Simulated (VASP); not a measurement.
# Ca: single point with r2SCAN

The system is Ca.

```
CELL_PARAMETERS angstrom
-2.25530 2.25530 2.25530
2.25530 -2.25530 2.25530
2.25530 2.25530 -2.25530
ATOMIC_POSITIONS crystal
Ca 0.00000 0.00000 0.00000
```

This isn't the form of Ca at room conditions, which is fcc.

```yaml
Program: VASP 6.6.1
Task: single point
Functional: r2SCAN
Potentials_or_basis: VASP PAW PBE potentials, release 64 (Ca_sv)
Cutoff: 520 eV
k_mesh: 14 × 14 × 14
Occupations: gaussian, width 0.1 eV
Spin: no spin polarisation
```

```yaml
Pressure: -0.9 GPa
Band_gap_on_the_k_mesh: zero (bands 5 and 6 overlap by 0.44 eV)
```

Levels at points of the mesh, in eV from the Fermi level:
```tsv
k point	band 2	band 3	band 4	band 5	band 6	band 7	band 8	band 9
(0.00, 0.00, 0.00)	-24.07	-24.07	-24.07	-4.17	2.54	2.54	2.54	3.55
(0.50, 0.00, 0.00)	-24.18	-24.11	-24.07	-0.81	-0.20	1.58	3.46	3.82
(0.50, 0.50, 0.50)	-24.15	-24.15	-24.15	0.23	0.23	3.85	3.85	3.85
```

Wall time 3.2 min on 1 thread of Oxide Virtual Turin-like Processor, with other jobs on the host, peak memory 0.17 GiB.

Caveat: the PAW data sets were made with another functional, which shifts forces and pressure a little.
